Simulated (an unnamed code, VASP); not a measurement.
**HfSeS: VASP beside the unnamed code**

Contents of INCAR:

```
SYSTEM = HfSeS
  PREC = Accurate
  ENCUT = 400
  EDIFF = 1E-6
  ISMEAR = 0
  SIGMA = 0.02
  LREAL = .FALSE.
  LASPH = .TRUE.
  NELM = 120
  ALGO = Normal
  ISIF = 2
  LWAVE = .FALSE.
  LCHARG = .FALSE.
  LDIPOL = .TRUE.
  IDIPOL = 3
  DIPOL = 0.5 0.5 0.500
  GGA = PE
  IVDW = 12
  NBANDS = 18
  GGA_COMPAT = .FALSE.
  NELMDL = -8
```

The input KPOINTS:

```
Automatic mesh
0
G
  9 9 1
  0 0 0
```

Contents of POSCAR:

```
HfSeS
1.0
    3.4340000000      0.0000000000      0.0000000000
   -1.7170000000      2.9739312366      0.0000000000
    0.0000000000      0.0000000000     32.0000000000
Hf S Se
1 1 1
Direct
    0.0000000000      0.0000000000      0.5026027630
    0.3333333333      0.6666666667      0.5521988729
    0.3333333333      0.6666666667      0.4453863729
```

Input for the unnamed code:

```yaml
crystal:
  lattice:
    - [3.434, 0.0, 0.0]
    - [-1.717, 2.9739312366, 0.0]
    - [0.0, 0.0, 32.0]
  atoms:
    - { symbol: Hf, position: [0.0, 0.0, 0.502602763] }
    - { symbol: S, position: [0.3333333333, 0.6666666667, 0.5521988729] }
    - { symbol: Se, position: [0.3333333333, 0.6666666667, 0.4453863729] }
  periodic: [true, true, false]
basis:
  ecutwfc: 420
kpoints:
  mp_grid: { grid: [9, 9, 1] }
hamiltonian:
  xc: pbe
  dispersion: d3bj
scf:
  occupations: { method: gaussian, width: 0.02 }
  mixing: { algorithm: msr1, beta: 0.3, ndim: 8 }
output:
  forces: true
  eigenvalues: true
  stress: true
```

Alike in both runs: task single point; functional PBE; dispersion D3(BJ); k mesh 9 × 9 × 1; occupations gaussian, width 0.02 eV; no spin polarisation.

|  | VASP | unnamed code |
| --- | --- | --- |
| version | VASP 6.6.1 | unnamed code |
| potentials or method | VASP PAW PBE potentials, release 64 (Hf_pv, S, Se) | scalar-relativistic, plane waves, PAW |
| plane-wave cutoff (eV) | 400 | 420 |
| valence electrons in the cell | 22 | 48 |

```tsv
	VASP	unnamed code	unnamed code less VASP
gap on the k mesh at the Fermi level (eV)	0.27	0.26	-0.005
rms of the force components (eV/Å)	0.347	0.327	-0.0201
```

Atom by atom the forces differ by 0.023 eV/Å (rms over components). VASP's potentials hold 22 valence electrons a cell and the unnamed code's 48, so a difference there can come from the potentials and not from the codes.

Spin-orbit coupling is off throughout.

Time and hardware:

- unnamed code: 15 s of wall time on 1 thread of an Arm Neoverse V1, started by `dft run input.yaml --threads 1 --pin off --max-ram 3072MiB --backend cpu --events-out ev --progress --plain --runs-dir out`.

Each run was timed once on a shared host, so it is rough. A run may also have computed things that aren't shown. The unnamed code was a development build. These times show the scale of the cost.
